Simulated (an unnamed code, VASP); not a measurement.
This is a calculation of MgC2 for the unnamed code.

Contents of input.yaml:

```yaml
crystal:
  lattice:
    - [3.8973815762, 0.0, 0.0]
    - [0.0, 3.8973815762, 0.0]
    - [0.0, 0.0, 4.919687643]
  atoms:
    - { symbol: Mg, position: [0.0, 0.0, 0.5] }
    - { symbol: Mg, position: [0.5, 0.5, 0.0] }
    - { symbol: C, position: [0.387655, 0.612345, 0.5] }
    - { symbol: C, position: [0.612345, 0.387655, 0.5] }
    - { symbol: C, position: [0.887655, 0.887655, 0.0] }
    - { symbol: C, position: [0.112345, 0.112345, 0.0] }
hamiltonian:
  xc: revpbe
  pseudopotentials: { kind: paw }
  dispersion: d4
kpoints:
  mp_grid: { grid: [7, 7, 6] }
scf:
  occupations: { method: gaussian, width: 0.01 }
output:
  forces: true
  stress: true
  eigenvalues: true
```

Potentials or basis: unnamed-code PAW.

Command:

```sh
$ dft run input.yaml --threads 2 --pin off --max-ram 5632MiB --backend cpu --events-out ev --progress --plain --runs-dir out
```

Translate it to VASP 6.6.1. Potentials there: VASP PAW PBE potentials, release 64 (Mg_sv, C).

As run (the cutoff follows the program's own potentials):

File INCAR:

```
ALGO = Normal
EDIFF = 1E-6
ENCUT = 840
GGA = RE
GGA_COMPAT = F
ISIF = 2
ISMEAR = 0
IVDW = 13
LASPH = T
LCHARG = T
LELF = T
LREAL = F
LVHAR = T
LWAVE = F
NBANDS = 27
NELM = 120
PREC = Accurate
SIGMA = 0.01
```

Contents of KPOINTS:

```
k-points
0
Gamma
  7 7 6
```

The input POSCAR:

```
MgC2
1.0
    3.8973815762      0.0000000000      0.0000000000
    0.0000000000      3.8973815762      0.0000000000
    0.0000000000      0.0000000000      4.9196876430
Mg C
2 4
Direct
    0.0000000000      0.0000000000      0.5000000000
    0.5000000000      0.5000000000      0.0000000000
    0.3876550000      0.6123450000      0.5000000000
    0.6123450000      0.3876550000      0.5000000000
    0.8876550000      0.8876550000      0.0000000000
    0.1123450000      0.1123450000      0.0000000000
```

Potentials or basis: VASP PAW PBE potentials, release 64 (Mg_sv, C).

Run with:

```sh
$ cat potpaw_PBE.64/Mg_sv/POTCAR potpaw_PBE.64/C/POTCAR > POTCAR
$ mpirun -np 1 vasp_std > vasp.out
```

Both were run:

|  | VASP | unnamed code | unnamed code less VASP |
| --- | --- | --- | --- |
| gap on the k mesh at the Fermi level (eV) | 2.57 | 2.57 | 0.000 |
| least direct gap on the mesh (eV) | 2.98 | 2.97 | -0.004 |
| pressure (GPa) | 11.2 | 11.2 | -0.01 |
| traceless stress, the component that is largest in VASP (GPa) | 0.03 | 0.22 | +0.187 |
| rms of the force components (eV/Å) | 0.749 | 0.690 | -0.0595 |

VASP's potentials were made for PBE, not for revPBE. Atom by atom the forces differ by 0.060 eV/Å (rms over components).

Noted on the unnamed code's run: odd divisions of the mesh miss points on the zone boundary, where band edges often lie, so the gap on the mesh can be too wide.

Run times:

- unnamed code: 2.4 s of wall time on 2 threads of an Intel Xeon Platinum 8259CL (Skylake/Cascade Lake), started by `dft run input.yaml --threads 2 --pin off --max-ram 5632MiB --backend cpu --events-out ev --progress --plain --runs-dir out`.

Each run was timed once on a host shared with other jobs, which can slow it. A run may also have computed things that aren't shown. The unnamed code was a development build.
